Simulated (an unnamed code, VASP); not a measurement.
## MgFeCl2 in VASP and in the unnamed code

INCAR

```
SYSTEM = MgFeCl2
PREC     = Accurate       ! precision mode
ENCUT    = 600            ! plane-wave cutoff, eV
EDIFF    = 1E-6           ! SCF threshold, eV
ISMEAR   = 0              ! smearing method
SIGMA    = 0.1            ! smearing width, eV
LREAL    = .False.        ! projectors in reciprocal space
LASPH    = .True.         ! aspherical terms in the spheres
NELM     = 200            ! most SCF steps
ALGO     = Normal         ! electronic algorithm
ISIF     = 2              ! what is computed and relaxed
LWAVE    = .False.        ! write WAVECAR
LCHARG   = .False.        ! write CHGCAR
ISPIN    = 2              ! spin polarisation
MAGMOM   = 0 4 0 0        ! initial moments
LORBIT   = 11             ! projections on sites
LMAXMIX  = 4              ! l up to which the mixer works
GGA      = PE             ! functional
NBANDS   = 24             ! bands
GGA_COMPAT= .False.
```

File KPOINTS:

```
regular mesh
0
Gamma
  6 6 6
  0 0 0
```

File POSCAR:

```
MgFeCl2
1.0
    1.7461587700      1.0081452400      5.0807906800
   -1.7461587700      1.0081452400      5.0807906800
    0.0000000000     -2.0162904700      5.0807906800
Mg Fe Cl
1 1 2
Direct
    0.0000000000      0.0000000000      0.0000000000
    0.5000000000      0.5000000000      0.5000000000
    0.7388339100      0.7388339100      0.7388339100
    0.2611660900      0.2611660900      0.2611660900
```

Input for the unnamed code:

```yaml
crystal:
  lattice:
    - [1.74615877, 1.00814524, 5.08079068]
    - [-1.74615877, 1.00814524, 5.08079068]
    - [0.0, -2.01629047, 5.08079068]
  atoms:
    - { symbol: Mg, position: [0.0, 0.0, 0.0] }
    - { symbol: Fe, position: [0.5, 0.5, 0.5], spin: 4.0 }
    - { symbol: Cl, position: [0.73883391, 0.73883391, 0.73883391] }
    - { symbol: Cl, position: [0.26116609, 0.26116609, 0.26116609] }
basis:
  ecutwfc: 420
kpoints:
  mp_grid: { grid: [6, 6, 6] }
hamiltonian:
  xc: pbe
scf:
  occupations: { method: gaussian, width: 0.1 }
  lower_state_search: "off"
output:
  forces: true
  stress: true
  eigenvalues: true
  populations: true
magnetization:
  spin_polarized: true
```

Alike in both runs: task single point; functional PBE; k mesh 6 × 6 × 6; occupations gaussian, width 0.1 eV; collinear spin.

```csv
,VASP,unnamed code
version,VASP 6.6.1,unnamed code
potentials or method,"VASP PAW PBE potentials, release 64 (Mg, Fe, Cl), cutoff 600 eV","scalar-relativistic, plane waves, PAW"
valence electrons in the cell,24,40
```

|  | VASP | unnamed code | unnamed code less VASP |
| --- | --- | --- | --- |
| gap on the k mesh at the Fermi level (eV) | none | none | - |
| pressure (GPa) | 27.9 | 27.7 | -0.21 |
| traceless stress, the component that is largest in VASP (GPa) | -3.57 | -3.48 | +0.087 |
| rms of the force components (eV/Å) | 1.097 | 1.113 | +0.0154 |
| net moment per atom (μB) | 0.54 | 0.53 | 0.000 |
| size of the moment on the site where the two differ most (μB) | 2.08 | 2.02 | -0.055 |

Site moments also hang on the region over which each program counts them. Atom by atom the forces differ by 0.015 eV/Å (rms over components). A gap of «none» marks a metal or a gap that the smearing closes. With one functional, cell and mesh, what is left measures potentials, basis and numerics. VASP's potentials hold 24 valence electrons a cell and the unnamed code's 40, so a difference there can come from the potentials and not from the codes.

Run times:

- unnamed code: 16 s of wall time on 1 thread of an Intel Xeon at 2.5 GHz (Skylake/Cascade Lake), started by `dft run input.yaml --threads 1 --pin off --max-ram 2560MiB --backend cpu --events-out ev --progress --plain --runs-dir out`.

Each run was timed once on a shared host, so it is rough. A run may also have computed things that aren't shown. The unnamed code was a development build.
